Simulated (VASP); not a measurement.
# Bi3S (Fm-3m) in VASP: a series of runs

Runs on Bi3S. Level: PBE. Tasks: single point, relaxation of cell and atoms.

Everything below comes from runs of VASP 6.6.1. Logs are shortened: lines on timing, memory, paths and dates and some standing lists are left out, and cuts for length are marked.

### 1 The cell of the first run

It takes space group Fm-3m (No. 225, cubic). Conventional cell: a = 7.598 Å, b = 7.598 Å, c = 7.598 Å, α = 90.00°, β = 90.00°, γ = 90.00°. Within 4.3 Å of Bi (site symmetry m-3m) lie 8 Bi at 3.29 Å and 6 S at 3.80 Å. Within 4.3 Å of Bi (site symmetry -43m) lie 10 Bi at 3.29 to 3.80 Å and 4 S at 3.29 Å. S (site symmetry m-3m) has 14 Bi at 3.29 to 3.80 Å within 4.3 Å.

The cell was generated, and may not be a known phase.

### 2 Single point, PBE

Contents of INCAR:

```
SYSTEM = Bi3S
PREC = Accurate
ENCUT = 500
EDIFF = 1E-6
ISMEAR = 0
SIGMA = 0.1
LREAL = .False.
LASPH = .True.
NELM = 120
ALGO = Normal
ISIF = 2
LWAVE = .False.
LCHARG = .True.
GGA = PE
LELF = .True.
LVHAR = .True.
NBANDS = 34
GGA_COMPAT = .False.
```

Contents of KPOINTS:

```
regular mesh
0
Gamma
  4 4 4
  0 0 0
```

Contents of POSCAR:

```
Bi3S
1.0
    0.0000000000      3.7989112459      3.7989112459
    3.7989112459      0.0000000000      3.7989112459
    3.7989112459      3.7989112459      0.0000000000
Bi S
3 1
Direct
    0.0000000000      0.0000000000      0.0000000000
    0.2500000000      0.2500000000      0.2500000000
    0.7500000000      0.7500000000      0.7500000000
    0.5000000000      0.5000000000      0.5000000000
```

Potentials or basis: VASP PAW PBE potentials, release 64 (Bi_d, S).

The run is started by

```bash
> cat potpaw_PBE.64/Bi_d/POTCAR potpaw_PBE.64/S/POTCAR > POTCAR
> mpirun -np 1 vasp_std > vasp.out
```

OUTCAR:

```text
SYSTEM = Bi3S
   PREC = Accurate
   ENCUT = 500
   EDIFF = 1E-6
   ISMEAR = 0
   LREAL = .False.
   LASPH = .True.
   NELM = 120
   ISIF = 2
   GGA = PE

 ion  position               nearest neighbor table
   1  0.000  0.000  0.000-   3 3.29   3 3.29   3 3.29   2 3.29   3 3.29   2 3.29   2 3.29   2 3.29

   2  0.250  0.250  0.250-   1 3.29   1 3.29   1 3.29   1 3.29   4 3.29   4 3.29   4 3.29   4 3.29
                             3 3.80   3 3.80   3 3.80   3 3.80   3 3.80   3 3.80
   3  0.750  0.750  0.750-   4 3.29   4 3.29   4 3.29   1 3.29   4 3.29   1 3.29   1 3.29   1 3.29
                             2 3.80   2 3.80   2 3.80   2 3.80   2 3.80   2 3.80
   4  0.500  0.500  0.500-   2 3.29   2 3.29   2 3.29   2 3.29   3 3.29   3 3.29   3 3.29   3 3.29

  LATTYP: Found a face centered cubic cell.
 ALAT       =     7.5978224918

  Lattice vectors:

 A1 = (   0.0000000000,   3.7989112459,   3.7989112459)
 A2 = (   3.7989112459,   0.0000000000,   3.7989112459)
 A3 = (   3.7989112459,   3.7989112459,   0.0000000000)

Analysis of symmetry for initial positions (statically):
=====================================================================
 Subroutine PRICEL returns:
 Original cell was already a primitive cell.

 Routine SETGRP: Setting up the symmetry group for a
 face centered cubic supercell.

 Subroutine GETGRP returns: Found 48 space group operations
 (whereof 48 operations were pure point group operations)
 out of a pool of 48 trial point group operations.

The static configuration has the point symmetry O_h .

Analysis of symmetry for dynamics (positions and initial velocities):
=====================================================================
 Subroutine PRICEL returns:
 Original cell was already a primitive cell.

 Routine SETGRP: Setting up the symmetry group for a
 face centered cubic supercell.

 Subroutine GETGRP returns: Found 48 space group operations
 (whereof 48 operations were pure point group operations)
 out of a pool of 48 trial point group operations.

The dynamic configuration has the point symmetry O_h .

 Subroutine INISYM returns: Found 48 space group operations
 (whereof 48 operations are pure point group operations),
 and found     1 'primitive' translations

----------------------------------------------------------------------------------------

                                     Primitive cell

  volume of cell :     109.6497

  direct lattice vectors                    reciprocal lattice vectors
     0.000000000  3.798911246  3.798911246    -0.131616657  0.131616657  0.131616657
     3.798911246  0.000000000  3.798911246     0.131616657 -0.131616657  0.131616657
     3.798911246  3.798911246  0.000000000     0.131616657  0.131616657 -0.131616657

  length of vectors
     5.372471806  5.372471806  5.372471806     0.227966738  0.227966738  0.227966738

  position of ions in fractional coordinates (direct lattice)
     0.000000000  0.000000000  0.000000000
     0.250000000  0.250000000  0.250000000
     0.750000000  0.750000000  0.750000000
     0.500000000  0.500000000  0.500000000

  ion indices of the primitive-cell ions
   primitive index   ion index
                 1           1
                 2           2
                 3           3
                 4           4

----------------------------------------------------------------------------------------

 KPOINTS: regular mesh

Automatic generation of k-mesh.
 Grid dimensions read from file:
 generate k-points for:    4    4    4

 Generating k-lattice:

  Cartesian coordinates                     Fractional coordinates (reciprocal lattice)
    -0.032904164  0.032904164  0.032904164     0.250000000  0.000000000  0.000000000
     0.032904164 -0.032904164  0.032904164     0.000000000  0.250000000  0.000000000
     0.032904164  0.032904164 -0.032904164     0.000000000  0.000000000  0.250000000

  Length of vectors
     0.056991684  0.056991684  0.056991684

  Shift w.r.t. Gamma in fractional coordinates (k-lattice)
     0.000000000  0.000000000  0.000000000

 Subroutine IBZKPT returns following result:
 ===========================================

 Found      8 irreducible k-points:

 Following reciprocal coordinates:
            Coordinates               Weight
  0.000000  0.000000  0.000000      1.000000
  0.250000  0.000000  0.000000      8.000000
  0.500000  0.000000  0.000000      4.000000
  0.250000  0.250000  0.000000      6.000000
  0.500000  0.250000  0.000000     24.000000
 -0.250000  0.250000  0.000000     12.000000
  0.500000  0.500000  0.000000      3.000000
 -0.250000  0.500000  0.250000      6.000000
   k-points           NKPTS =      8   k-points in BZ     NKDIM =      8   number of bands    NBANDS=     34
   number of dos      NEDOS =    301   number of ions     NIONS =      4
   total plane-waves  NPLWV =  64000
   dimension x,y,z NGX =    40 NGY =   40 NGZ =   40
   dimension x,y,z NGXF=    80 NGYF=   80 NGZF=   80
   ions per type =               3   1
   NGX,Y,Z   is equivalent  to a cutoff of  12.38, 12.38, 12.38 a.u.
   NGXF,Y,Z  is equivalent  to a cutoff of  24.76, 24.76, 24.76 a.u.
 SYSTEM =  Bi3S
   PREC   = accura    normal or accurate (medium, high low for compatibility)
   ISTART =      0    job   : 0-new  1-cont  2-samecut
   ICHARG =      2    charge: 1-file 2-atom 10-const
   ISPIN  =      1    spin polarized calculation?
   LNONCOLLINEAR =      F non collinear calculations
   LSORBIT =      F    spin-orbit coupling
   LASPH  =      T    aspherical Exc in radial PAW
   ENCUT  =  500.0 eV  36.75 Ry    6.06 a.u.   9.80  9.80  9.80*2*pi/ulx,y,z
   NELM   =    120;   NELMIN=  2; NELMDL= -5     # of ELM steps
   EDIFF  = 0.1E-05   stopping-criterion for ELM
   LREAL  =      F    real-space projection
   EDIFFG = 0.1E-04   stopping-criterion for IOM
   NSW    =      0    number of steps for IOM
   IBRION =     -1    ionic relax: 0-MD 1-quasi-New 2-CG
   NFREE  =      0    steps in history (QN), initial steepest desc. (CG)
   ISIF   =      2    stress and relaxation
   ISYM   =      2    0-nonsym 1-usesym 2-fastsym
   POTIM  = 0.5000    time-step for ionic-motion
   TEBEG  =    0.0;   TEEND  =   0.0 temperature during run
   PSTRESS=    0.0 pullay stress
   NELECT =      51.0000    total number of electrons
   NUPDOWN=      -1.0000    fix difference up-down
   EMIN   =  10.00;   EMAX   =-10.00  energy-range for DOS
   EFERMI =   0.00;   METHOD = LEGACY
   ISMEAR =     0;   SIGMA  =   0.10  broadening in eV -4-tet -1-fermi 0-gaus
   EFERMI_NEDOS =   21; number of points for ismear=-14 and -15
   IALGO  =     38    algorithm
   IMIX   =      4    mixing-type and parameters
     AMIX     =   0.40;   BMIX     =  1.00
     AMIX_MAG =   1.60;   BMIX_MAG =  1.00
  volume/ion in A,a.u.               =      27.41       184.99
  Fermi-wavevector in a.u.,A,eV,Ry     =   1.268418  2.396963 21.890200  1.608884
  Thomas-Fermi vector in A             =   2.401514
   LORBIT       =      0    0 simple, 1 ext, 2 COOP (PROOUT), +10 PAW based schemes
   GGA     = PE    functional components
   LHFCALC =     F    Hartree Fock is set to
   AEXX    =    0.0000 exact exchange contribution
   IVDW    =     0    specifies the selected vdW correction
   LEPSILON=     F    determine dielectric tensor
   LRPA    =     F    only Hartree local field effects (RPA)
 non-spin polarized calculation
 Gauss-broadening in eV      SIGMA  =   0.10
  energy-cutoff  :      500.00
  volume of cell :      109.65
 maximum number of plane-waves:      2788
   NGX = 19   NGY = 19   NGZ = 19

 number of electron      50.9999980 magnetization

 Free energy of the ion-electron system (eV)
  ---------------------------------------------------
  ext. energy  EPLUGINS =         0.00000000
  ---------------------------------------------------
  free energy    TOTEN  =       -15.37717474 eV

  energy without entropy =      -15.36682125  energy(sigma->0) =      -15.37199800

 E-fermi :   7.4271     XC(G=0): -10.3791

 val. band max:        7.4122135268   @ k =  -0.2500   0.5000   0.2500
 cond. band min:       7.9041536053   @ k =  -0.2500   0.2500   0.0000
 fundamental gap:      0.4919400785
 Fermi energy:         7.4271048013

 k-point     1 :       0.0000    0.0000    0.0000
  band No.  band energies     occupation
      1     -15.5856      2.00000
      2     -15.5856      2.00000
      3     -15.5454      2.00000
      4     -15.5454      2.00000
      5     -15.5454      2.00000
      6     -15.5307      2.00000
[... 26 lines left out ...]
     33      12.1591      0.00000
     34      17.4653      0.00000

 k-point     2 :       0.2500    0.0000    0.0000
  band No.  band energies     occupation
      1     -15.5681      2.00000
      2     -15.5681      2.00000
      3     -15.5563      2.00000
      4     -15.5517      2.00000
      5     -15.5517      2.00000
      6     -15.5280      2.00000
[... 26 lines left out ...]
     33      13.2198      0.00000
     34      17.4038      0.00000

 k-point     3 :       0.5000    0.0000    0.0000
  band No.  band energies     occupation
      1     -15.5573      2.00000
      2     -15.5573      2.00000
      3     -15.5446      2.00000
      4     -15.5312      2.00000
      5     -15.5312      2.00000
      6     -15.5278      2.00000
[... 26 lines left out ...]
     33      15.9842      0.00000
     34      15.9872      0.00000

 k-point     4 :       0.2500    0.2500    0.0000
  band No.  band energies     occupation
      1     -15.5789      2.00000
      2     -15.5593      2.00000
      3     -15.5593      2.00000
      4     -15.5546      2.00000
      5     -15.5474      2.00000
      6     -15.5231      2.00000
[... 26 lines left out ...]
     33      14.7323      0.00000
     34      16.4725      0.00000

 k-point     5 :       0.5000    0.2500    0.0000
  band No.  band energies     occupation
      1     -15.5648      2.00000
      2     -15.5567      2.00000
      3     -15.5545      2.00000
      4     -15.5461      2.00000
      5     -15.5433      2.00000
      6     -15.5329      2.00000
[... 26 lines left out ...]
     33      15.1459      0.00000
     34      15.8469      0.00000

 k-point     6 :      -0.2500    0.2500    0.0000
  band No.  band energies     occupation
      1     -15.5656      2.00000
      2     -15.5576      2.00000
      3     -15.5490      2.00000
      4     -15.5449      2.00000
      5     -15.5380      2.00000
      6     -15.5311      2.00000
[... 26 lines left out ...]
     33      15.3977      0.00000
     34      15.9397      0.00000

 k-point     7 :       0.5000    0.5000    0.0000
  band No.  band energies     occupation
      1     -15.5721      2.00000
      2     -15.5609      2.00000
      3     -15.5609      2.00000
      4     -15.5579      2.00000
      5     -15.5484      2.00000
      6     -15.5254      2.00000
[... 26 lines left out ...]
     33      13.9353      0.00000
     34      14.0299      0.00000

 k-point     8 :      -0.2500    0.5000    0.2500
  band No.  band energies     occupation
      1     -15.5595      2.00000
      2     -15.5595      2.00000
      3     -15.5533      2.00000
      4     -15.5421      2.00000
      5     -15.5415      2.00000
      6     -15.5403      2.00000
[... 26 lines left out ...]
     33      15.7778      0.00000
     34      16.0092      0.00000

------------------------ aborting loop because EDIFF is reached ----------------------------------------

  FORCE on cell =-STRESS in cart. coord.  units (eV):
  Direction    XX          YY          ZZ          XY          YZ          ZX
  --------------------------------------------------------------------------------------
  -------------------------------------------------------------------------------------
  Total       -0.0666955     -0.0666955     -0.0666955      0.0000000     -0.0000000      0.0000000
  in kB       -0.9745407     -0.9745407     -0.9745407      0.0000000     -0.0000000      0.0000000
  external PRESSURE =      -0.9745407 kB  Pullay stress =       0.0000000 kB

 VOLUME and BASIS-vectors are now :
 -----------------------------------------------------------------------------
  energy-cutoff  :      500.00
  volume of cell :      109.65
      direct lattice vectors                 reciprocal lattice vectors
     0.000000000  3.798911246  3.798911246    -0.131616657  0.131616657  0.131616657
     3.798911246  0.000000000  3.798911246     0.131616657 -0.131616657  0.131616657
     3.798911246  3.798911246  0.000000000     0.131616657  0.131616657 -0.131616657

 POSITION                                       TOTAL-FORCE (eV/Angst)
 -----------------------------------------------------------------------------------
      0.00000      0.00000      0.00000        -0.000000     -0.000000     -0.000000
      1.89946      1.89946      1.89946         0.000000      0.000000      0.000000
      5.69837      5.69837      5.69837        -0.000000     -0.000000     -0.000000
      3.79891      3.79891      3.79891        -0.000000      0.000000     -0.000000
 -----------------------------------------------------------------------------------
    total drift:                               -0.000000     -0.000000      0.000000

  FREE ENERGIE OF THE ION-ELECTRON SYSTEM (eV)
  ---------------------------------------------------
  free  energy   TOTEN  =       -15.3771747407 eV

  energy  without entropy=      -15.3668212497  energy(sigma->0) =      -15.37199800
```

Wall time 55 s (1 thread of Intel Xeon 8259CL, shared host); peak memory 0.25 GiB.

Results:

* Free energy: -15.3772 eV
* Pressure: -0.1 GPa
* Band gap on the k mesh: zero (an odd number of electrons rules out a gap without spin polarisation)

Levels at points of the mesh, in eV from the Fermi level:
```
           k point  band 23  band 24  band 25  band 26  band 27  band 28
(0.00, 0.00, 0.00)    -2.05    -2.05    -2.05    -1.60    -1.60    -1.60
(0.50, 0.00, 0.00)    -2.98    -1.88    -1.50     1.13     1.13     2.17
(0.50, 0.50, 0.00)    -0.81    -0.26    -0.26     1.27     1.57     1.57
```

Caveat: spin-orbit coupling is left out, which moves the levels of the heavy elements.

### 3 Single point, PBE

This run uses another cell than the first one, of 64.45 Å³/atom.

Contents of INCAR:

```
SYSTEM = Bi3S
  PREC = Accurate
  ENCUT = 500
  EDIFF = 1E-6
  ISMEAR = 0
  SIGMA = 0.1
  LREAL = .FALSE.
  LASPH = .TRUE.
  NELM = 120
  ALGO = Normal
  ISIF = 2
  LWAVE = .FALSE.
  LCHARG = .FALSE.
  GGA = PE
  NBANDS = 34
  GGA_COMPAT = .FALSE.
```

Contents of KPOINTS:

```
Automatic mesh
0
G
  4 4 4
  0 0 0
```

Contents of POSCAR:

```
Bi3S
1.0
    0.0000000000      5.0514981100      5.0514981100
    5.0514981100      0.0000000000      5.0514981100
    5.0514981100      5.0514981100      0.0000000000
Bi S
3 1
Direct
    0.0000000000      0.0000000000      0.0000000000
    0.2500000000      0.2500000000      0.2500000000
    0.7500000000      0.7500000000      0.7500000000
    0.5000000000      0.5000000000      0.5000000000
```

Potentials or basis: VASP PAW PBE potentials, release 64 (Bi_d, S).

The run is started by

```bash
> cat potpaw_PBE.64/Bi_d/POTCAR potpaw_PBE.64/S/POTCAR > POTCAR
> mpirun -np 1 vasp_std > vasp.out
```

Wall time 4.2 min (1 thread of Intel Xeon 8259CL, shared host); peak memory 0.41 GiB.

It converged, with:

| Quantity | Value |
| --- | --- |
| Free energy | -8.2731 eV |
| Pressure | -6.5 GPa |
| Band gap on the k mesh | zero (an odd number of electrons rules out a gap without spin polarisation) |

Levels at points of the mesh, in eV from the Fermi level:
```tsv
k point	band 22	band 23	band 24	band 25	band 26	band 27	band 28	band 29
(0.00, 0.00, 0.00)	-0.65	-0.56	-0.56	-0.56	-0.53	-0.53	-0.53	1.24
(0.50, 0.00, 0.00)	-0.90	-0.90	-0.89	-0.83	0.34	0.35	0.35	1.00
(0.50, 0.50, 0.00)	-0.69	-0.67	-0.11	-0.11	0.20	0.42	0.42	0.58
```

Caveat: the cell stands under tension; spin-orbit coupling is left out, which moves the levels of the heavy elements.

[end of part 1 of 2]

The gap in the log of VASP goes by the Fermi energy; the results here count the filled bands.